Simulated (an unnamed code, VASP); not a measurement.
**One calculation of Al2Cu, two programs**

```
Al Cu
1.0
     4.83256    0.93537    0.07386
     0.94078    6.08397    0.81581
     0.03115    0.65256    4.70434
Al Cu
6 3
Direct
  0.41174 0.14442 0.51731
  0.24698 0.60648 0.48334
  0.81817 0.36823 0.53106
  0.10216 0.88422 0.87471
  0.10288 0.34647 0.00355
  0.60720 0.84175 0.14752
  0.54189 0.45206 0.04447
  0.93383 0.02661 0.32579
  0.73490 0.73213 0.68563
```

Alike in both runs: functional PBEsol; k mesh 5 × 4 × 5; occupations gaussian, width 0.1 eV; no spin polarisation.

The unnamed code relaxed the structure, and its values are those at the end. VASP's run is a single point on that final structure, the one shown.

|  | VASP | unnamed code |
| --- | --- | --- |
| version | VASP 6.6.1 | unnamed code |
| potentials or method | VASP PAW PBE potentials, release 64 (Al, Cu) | scalar-relativistic, plane waves, PAW |
| plane-wave cutoff (eV) | 520 | 420 |
| valence electrons in the cell | 51 | 75 |

|  | VASP | unnamed code | unnamed code less VASP |
| --- | --- | --- | --- |
| gap on the k mesh at the Fermi level (eV) | none | none | - |
| rms of the force components (eV/Å) | 0.012 | 0.011 | -0.0001 |

VASP's potentials were made for PBE, not for PBEsol. A gap of «none» marks a metal or a gap that the smearing closes. VASP's potentials hold 51 valence electrons a cell and the unnamed code's 75, so a difference there can come from the potentials and not from the codes.

How long it took:

|  | unnamed code | VASP |
| --- | --- | --- |
| wall time | 142 s | not given |
| run on | 2 threads | 1 core |
| processor | Intel Xeon at 2.5 GHz (Skylake/Cascade Lake) | AMD EPYC 9R45 (Zen 5) |
| launch command | `dft run input.yaml --threads 2 --pin off --max-ram 5120MiB --backend cpu --events-out ev --progress --plain --runs-dir out` | `mpirun -np 1 vasp_std > vasp.out` |

Each run was timed once on a host shared with other jobs, which can slow it. The unnamed code's time covers its whole relaxation, of 5 steps. The unnamed code was a development build.
